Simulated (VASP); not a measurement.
LuHg:

```
CELL_PARAMETERS angstrom
3.51000 0.00000 0.00000
0.00000 3.51000 0.00000
0.00000 0.00000 3.51000
ATOMIC_POSITIONS crystal
Lu 0.00000 0.00000 0.00000
Hg 0.50000 0.50000 0.50000
```

- Program: VASP 6.6.1
- Task: relaxation of cell and atoms
- Functional: PBEsol
- Potentials or basis: VASP PAW PBE potentials, release 64 (Lu, Hg)
- Cutoff: 600 eV
- k mesh: 6 × 6 × 6
- Occupations: gaussian, width 0.1 eV
- Spin: no spin polarisation

At the start: pressure 6.5 GPa; volume 21.62 Å³/atom.

Task: How do energy, volume and symmetry change on relaxing?

Result: Over 3 steps the energy falls by 29.2 meV/atom and the volume is 23.16 Å³/atom (+7.1 %); space group Pm-3m (No. 221, to 0.1 Å) before and after.

The path:
```
step  energy change (eV)  largest force (eV/Å)  pressure (GPa)  volume (Å³)
   1              0.0000                0.0000            6.53        43.24
   2             -0.0224                0.0000           -4.07        49.00
   3             -0.0584                0.0000           -0.05        46.32
```

Final structure:
```yaml
crystal:
  lattice:
    - [3.59130, 0.00000, 0.00000]
    - [0.00000, 3.59130, 0.00000]
    - [0.00000, 0.00000, 3.59130]
  atoms:
    - { symbol: Lu, position: [0.00000, 0.00000, 0.00000] }
    - { symbol: Hg, position: [0.50000, 0.50000, 0.50000] }
```

Caveat: the PAW data sets were made with another functional, which shifts forces and pressure a little.

The PBEsol cell relaxation behind this (2 atoms in its input) took 65 s of wall time on one MPI rank of Intel Xeon 8481C. Command: `mpirun -np 1 vasp_std > vasp.out`. The host was shared with other jobs.
